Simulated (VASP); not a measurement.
# Ca (Fm-3m) in VASP: a series of runs

Runs on Ca. Level: LDA. Tasks: single point.

All numbers are computed with VASP 6.6.1; they aren't measurements. Logs are shortened: lines on timing, memory, paths and dates and some standing lists are left out, and cuts for length are marked.

## 1. The cell of the first run

The structure is cubic, space group Fm-3m (No. 225). The conventional cell has a = 5.362 Å, b = 5.362 Å, c = 5.362 Å, α = 90.00°, β = 90.00°, γ = 90.00°. Within 5.0 Å of Ca (site symmetry m-3m) lie 12 Ca at 3.79 Å.

## 2. Single point, LDA (38.55 Å³/atom)

INCAR reads:

```
PREC = Accurate ; ENCUT = 500
EDIFF = 1E-6 ; ISMEAR = 0
SIGMA = 0.05 ; LREAL = False
LASPH = True ; NELM = 120
ALGO = Normal ; ISIF = 2
LWAVE = False ; LCHARG = False
NBANDS = 11 ; GGA_COMPAT = False
```

KPOINTS reads:

```
Automatic mesh
0
Gamma
  14 14 14
```

POSCAR reads:

```
Ca
1.0
    0.0000000000      2.6812294405      2.6812294405
    2.6812294405      0.0000000000      2.6812294405
    2.6812294405      2.6812294405      0.0000000000
Ca
1
Direct
    0.0000000000      0.0000000000      0.0000000000
```

Potentials or basis: VASP PAW LDA potentials, release 64 (Ca_sv).

Started as:

```sh
$ cat potpaw_LDA.64/Ca_sv/POTCAR > POTCAR
$ mpirun -np 1 vasp_std > vasp.out
```

OUTCAR:

```text
PREC = Accurate
   ENCUT = 500
   EDIFF = 1E-6
   ISMEAR = 0
   LREAL = False
   LASPH = True
   NELM = 120
   ISIF = 2

 ion  position               nearest neighbor table
   1  0.000  0.000  0.000-

  LATTYP: Found a face centered cubic cell.
 ALAT       =     5.3624588810

  Lattice vectors:

 A1 = (   0.0000000000,   2.6812294405,   2.6812294405)
 A2 = (   2.6812294405,   0.0000000000,   2.6812294405)
 A3 = (   2.6812294405,   2.6812294405,   0.0000000000)

Analysis of symmetry for initial positions (statically):
=====================================================================
 Subroutine PRICEL returns:
 Original cell was already a primitive cell.

 Routine SETGRP: Setting up the symmetry group for a
 face centered cubic supercell.

 Subroutine GETGRP returns: Found 48 space group operations
 (whereof 48 operations were pure point group operations)
 out of a pool of 48 trial point group operations.

The static configuration has the point symmetry O_h .

Analysis of symmetry for dynamics (positions and initial velocities):
=====================================================================
 Subroutine PRICEL returns:
 Original cell was already a primitive cell.

 Routine SETGRP: Setting up the symmetry group for a
 face centered cubic supercell.

 Subroutine GETGRP returns: Found 48 space group operations
 (whereof 48 operations were pure point group operations)
 out of a pool of 48 trial point group operations.

The dynamic configuration has the point symmetry O_h .

 Subroutine INISYM returns: Found 48 space group operations
 (whereof 48 operations are pure point group operations),
 and found     1 'primitive' translations

----------------------------------------------------------------------------------------

                                     Primitive cell

  volume of cell :      38.5507

  direct lattice vectors                    reciprocal lattice vectors
     0.000000000  2.681229441  2.681229441    -0.186481616  0.186481616  0.186481616
     2.681229441  0.000000000  2.681229441     0.186481616 -0.186481616  0.186481616
     2.681229441  2.681229441  0.000000000     0.186481616  0.186481616 -0.186481616

  length of vectors
     3.791831039  3.791831039  3.791831039     0.322995634  0.322995634  0.322995634

  position of ions in fractional coordinates (direct lattice)
     0.000000000  0.000000000  0.000000000

  ion indices of the primitive-cell ions
   primitive index   ion index
                 1           1
[... 78 lines left out ...]
   ISIF   =      2    stress and relaxation
   ISYM   =      2    0-nonsym 1-usesym 2-fastsym
   POTIM  = 0.5000    time-step for ionic-motion
   TEBEG  =    0.0;   TEEND  =   0.0 temperature during run
   PSTRESS=    0.0 pullay stress
   NELECT =      10.0000    total number of electrons
   NUPDOWN=      -1.0000    fix difference up-down
   EMIN   =  10.00;   EMAX   =-10.00  energy-range for DOS
   EFERMI =   0.00;   METHOD = LEGACY
   ISMEAR =     0;   SIGMA  =   0.05  broadening in eV -4-tet -1-fermi 0-gaus
   EFERMI_NEDOS =   21; number of points for ismear=-14 and -15
   IALGO  =     38    algorithm
   IMIX   =      4    mixing-type and parameters
     AMIX     =   0.40;   BMIX     =  1.00
     AMIX_MAG =   1.60;   BMIX_MAG =  1.00
  volume/ion in A,a.u.               =      38.55       260.15
  Fermi-wavevector in a.u.,A,eV,Ry     =   1.044073  1.973012 14.831553  1.090088
  Thomas-Fermi vector in A             =   2.178810
   LORBIT       =      0    0 simple, 1 ext, 2 COOP (PROOUT), +10 PAW based schemes
   GGA     = CA    functional components
   LHFCALC =     F    Hartree Fock is set to
   AEXX    =    0.0000 exact exchange contribution
   IVDW    =     0    specifies the selected vdW correction
   LEPSILON=     F    determine dielectric tensor
   LRPA    =     F    only Hartree local field effects (RPA)
 non-spin polarized calculation
 Gauss-broadening in eV      SIGMA  =   0.05
  energy-cutoff  :      500.00
  volume of cell :       38.55
 maximum number of plane-waves:       993
   NGX = 13   NGY = 13   NGZ = 13

 number of electron      10.0000002 magnetization

 Free energy of the ion-electron system (eV)
  ---------------------------------------------------
  ext. energy  EPLUGINS =         0.00000000
  ---------------------------------------------------
  free energy    TOTEN  =        -2.20584930 eV

  energy without entropy =       -2.20364288  energy(sigma->0) =       -2.20474609

 E-fermi :   2.1594     XC(G=0):  -8.2618

 val. band max:        2.1496622198   @ k =  -0.3571   0.3571   0.0000
 cond. band min:       2.1624753724   @ k =  -0.3571   0.3571   0.0714
 fundamental gap:      0.0128131526
 Fermi energy:         2.1594063828

 k-point     1 :       0.0000    0.0000    0.0000
  band No.  band energies     occupation
      1     -39.2102      2.00000
      2     -20.4033      2.00000
      3     -20.4033      2.00000
      4     -20.4033      2.00000
      5      -2.0281      2.00000
      6       4.4791      0.00000
      7       4.4791      0.00000
      8       4.4791      0.00000
      9       5.6660      0.00000
     10       5.6660      0.00000
     11      11.7519      0.00000
[... 309 lines left out ...]
 k-point    24 :       0.2857    0.1429    0.0000
  band No.  band energies     occupation
      1     -39.1969      2.00000
      2     -20.5034      2.00000
      3     -20.4307      2.00000
      4     -20.4285      2.00000
      5      -0.7225      2.00000
      6       3.4698      0.00000
      7       4.4608      0.00000
      8       4.8376      0.00000
      9       5.3163      0.00000
     10       6.0023      0.00000
     11      10.4769      0.00000

 [... further k-points ...]

------------------------ aborting loop because EDIFF is reached ----------------------------------------

  FORCE on cell =-STRESS in cart. coord.  units (eV):
  Direction    XX          YY          ZZ          XY          YZ          ZX
  --------------------------------------------------------------------------------------
  -------------------------------------------------------------------------------------
  Total       -0.0682742     -0.0682742     -0.0682742      0.0000000      0.0000000      0.0000000
  in kB       -2.8374965     -2.8374965     -2.8374965      0.0000000      0.0000000      0.0000000
  external PRESSURE =      -2.8374965 kB  Pullay stress =       0.0000000 kB

 VOLUME and BASIS-vectors are now :
 -----------------------------------------------------------------------------
  energy-cutoff  :      500.00
  volume of cell :       38.55
      direct lattice vectors                 reciprocal lattice vectors
     0.000000000  2.681229441  2.681229441    -0.186481616  0.186481616  0.186481616
     2.681229441  0.000000000  2.681229441     0.186481616 -0.186481616  0.186481616
     2.681229441  2.681229441  0.000000000     0.186481616  0.186481616 -0.186481616

 POSITION                                       TOTAL-FORCE (eV/Angst)
 -----------------------------------------------------------------------------------
      0.00000      0.00000      0.00000        -0.000000      0.000000      0.000000
 -----------------------------------------------------------------------------------
    total drift:                               -0.000000     -0.000000     -0.000000

  FREE ENERGIE OF THE ION-ELECTRON SYSTEM (eV)
  ---------------------------------------------------
  free  energy   TOTEN  =        -2.2058493032 eV

  energy  without entropy=       -2.2036428785  energy(sigma->0) =       -2.20474609
```

stdout:

```text
POSCAR found type information on POSCAR Ca
 POSCAR found :  1 types and       1 ions
 scaLAPACK will be used
 LDA part: xc-table for (Slater(with rela. corr.)+CA(PZ))
 , standard interpolation
 POSCAR, INCAR and KPOINTS ok, starting setup
 FFT: planning ... GRIDC
 FFT: planning ... GRID_SOFT
 FFT: planning ... GRID
 WAVECAR not read
 entering main loop
```

Wall time 31 s (1 thread of Intel Xeon 8481C, shared host); peak memory 0.16 GiB.

What came out:

| Quantity | Value |
| --- | --- |
| Free energy | -2.2058 eV |
| Pressure | -0.3 GPa |
| Band gap on the k mesh | zero (bands 5 and 6 overlap by 0.12 eV) |

## 3. Single point, LDA

This run uses another cell than the first one, of 43.44 Å³/atom.

INCAR reads:

```
ALGO = Normal
EDIFF = 1E-6
ENCUT = 500
GGA_COMPAT = F
ISIF = 2
ISMEAR = 0
LASPH = T
LCHARG = T
LELF = T
LREAL = F
LVHAR = T
LWAVE = F
NBANDS = 11
NELM = 120
PREC = Accurate
SIGMA = 0.05
```

KPOINTS reads:

```
k-points
0
Gamma
  14 14 14
```

POSCAR reads:

```
Ca
1.0
    0.0000000000      2.7900000000      2.7900000000
    2.7900000000      0.0000000000      2.7900000000
    2.7900000000      2.7900000000      0.0000000000
Ca
1
Direct
    0.0000000000      0.0000000000      0.0000000000
```

Potentials or basis: VASP PAW LDA potentials, release 64 (Ca_sv).

Started as:

```sh
$ cat potpaw_LDA.64/Ca_sv/POTCAR > POTCAR
$ mpirun -np 1 vasp_std > vasp.out
```

Wall time 25 s (1 thread of Intel Xeon 8481C, shared host); peak memory 0.18 GiB.

The run converged. Its results:

```yaml
Free_energy: -2.1687 eV
Pressure: -2.1 GPa
Band_gap_on_the_k_mesh: zero (bands 5 and 6 overlap by 0.27 eV)
```

Levels at points of the mesh, in eV from the Fermi level:
| k point | band 1 | band 2 | band 3 | band 4 | band 5 | band 6 | band 7 | band 8 | band 9 | band 10 |
| --- | --- | --- | --- | --- | --- | --- | --- | --- | --- | --- |
| (0.00, 0.00, 0.00) | -41.63 | -22.84 | -22.84 | -22.84 | -3.96 | 2.18 | 2.18 | 2.18 | 3.20 | 3.20 |
| (0.50, 0.00, 0.00) | -41.62 | -22.97 | -22.86 | -22.86 | -1.02 | -0.11 | 2.08 | 2.08 | 3.87 | 3.87 |
| (0.50, 0.50, 0.00) | -41.61 | -22.96 | -22.89 | -22.89 | -0.45 | 0.52 | 0.96 | 3.86 | 4.04 | 4.04 |

## 4. Single point, LDA (38.03 Å³/atom)

This run uses another cell than the first one, of 38.03 Å³/atom.

INCAR reads:

```
  PREC = Accurate
  ENCUT = 500
  EDIFF = 1E-6
  ISMEAR = 0
  SIGMA = 0.05
  LREAL = F
  LASPH = T
  NELM = 120
  ALGO = Normal
  ISIF = 2
  LWAVE = F
  LCHARG = F
  GGA = CA
  NBANDS = 11
  GGA_COMPAT = F
```

KPOINTS reads:

```
Automatic mesh
0
Gamma
  14 14 14
```

POSCAR reads:

```
Ca
1.0
    0.0000000000      2.6690971253      2.6690971253
    2.6690971253      0.0000000000      2.6690971253
    2.6690971253      2.6690971253      0.0000000000
Ca
1
Direct
    0.0000000000      0.0000000000      0.0000000000
```

Started as:

```sh
$ cat potpaw_LDA.64/Ca_sv/POTCAR > POTCAR
$ mpirun -np 1 vasp_std > vasp.out
```

Run time: 17 s. Hardware: 1 thread of Intel Xeon 8481C, shared host; peak memory 0.17 GiB.

It converged, with:

```
Free energy            : -2.2062 eV
Pressure               : 0.0 GPa
Band gap on the k mesh : zero (bands 5 and 6 overlap by 0.10 eV)
```

Levels at points of the mesh, in eV from the Fermi level:
```csv
k point,band 1,band 2,band 3,band 4,band 5,band 6,band 7,band 8,band 9,band 10
"(0.00, 0.00, 0.00)",-41.34,-22.53,-22.53,-22.53,-4.21,2.33,2.33,2.33,3.54,3.54
"(0.50, 0.00, 0.00)",-41.32,-22.74,-22.56,-22.56,-1.10,-0.02,2.21,2.21,4.32,4.32
"(0.50, 0.50, 0.00)",-41.31,-22.73,-22.61,-22.61,-0.61,0.42,1.20,4.32,4.53,4.53
```

## 5. Summary

| cell | gap on the mesh (eV) | pressure (GPa) |
| --- | --- | --- |
| a = 3.792 Å, angles 60.0°, 1 atom | none | -0.3 |
| a = 3.946 Å, angles 60.0°, 1 atom | none | -2.1 |
| a = 3.775 Å, angles 60.0°, 1 atom | none | 0.0 |

Alike in all rows: task single point; level LDA; potentials or basis VASP PAW LDA potentials, release 64 (Ca_sv); no spin polarisation; k mesh 14 × 14 × 14; cutoff (eV) 500; smearing gaussian 0.05 eV.

Absolute energies hang on the potentials; compare differences alone.

The gap in the log of VASP goes by the Fermi energy; the results here count the filled bands.